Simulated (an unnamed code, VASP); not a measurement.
**Two plane-wave programs on PbSe**

```
CELL_PARAMETERS angstrom
0.00000 3.08092 3.08092
3.08092 0.00000 3.08092
3.08092 3.08092 0.00000
ATOMIC_POSITIONS crystal
Pb 0.00000 0.00000 0.00000
Se 0.50000 0.50000 0.50000
```

Alike in both runs: task single point; functional B3LYP; k mesh 4 × 4 × 4; occupations fermi-dirac, width 0.05 eV; no spin polarisation.

```csv
,VASP,unnamed code
version,VASP 6.6.1,unnamed code
potentials or method,"VASP PAW PBE potentials, release 64 (Pb_d, Se)",unnamed-code PAW
plane-wave cutoff (eV),520,420
valence electrons in the cell,20,30
```

|  | VASP | unnamed code | unnamed code less VASP |
| --- | --- | --- | --- |
| gap on the k mesh at the Fermi level (eV) | 1.33 | 1.29 | -0.042 |
| least direct gap on the mesh (eV) | 1.33 | 1.29 | -0.042 |
| pressure (GPa) | 3.3 | 3.3 | +0.02 |

VASP's potentials were made for PBE, not for B3LYP. With one functional, cell and mesh, what is left measures potentials, basis and numerics. VASP's potentials hold 20 valence electrons a cell and the unnamed code's 30, so a difference there can come from the potentials and not from the codes.

The k mesh is coarse, so the values compare programs but aren't converged. Spin-orbit coupling is off throughout.

How long it took:

|  | VASP | unnamed code |
| --- | --- | --- |
| wall time | not given | 12 s |
| run on | 1 core | 2 threads |
| processor | AMD EPYC 7R43 (Zen 3) | Arm Neoverse V1 |
| launch command | `mpirun -np 1 vasp_std > vasp.out` | `dft run input.yaml --threads 2 --pin off --max-ram 5632MiB --backend cpu --events-out ev --progress --plain --runs-dir out` |

Each time is that of a single run on a host shared with other jobs, which can slow it. A run may also have computed things that aren't shown. The unnamed code was a development build.
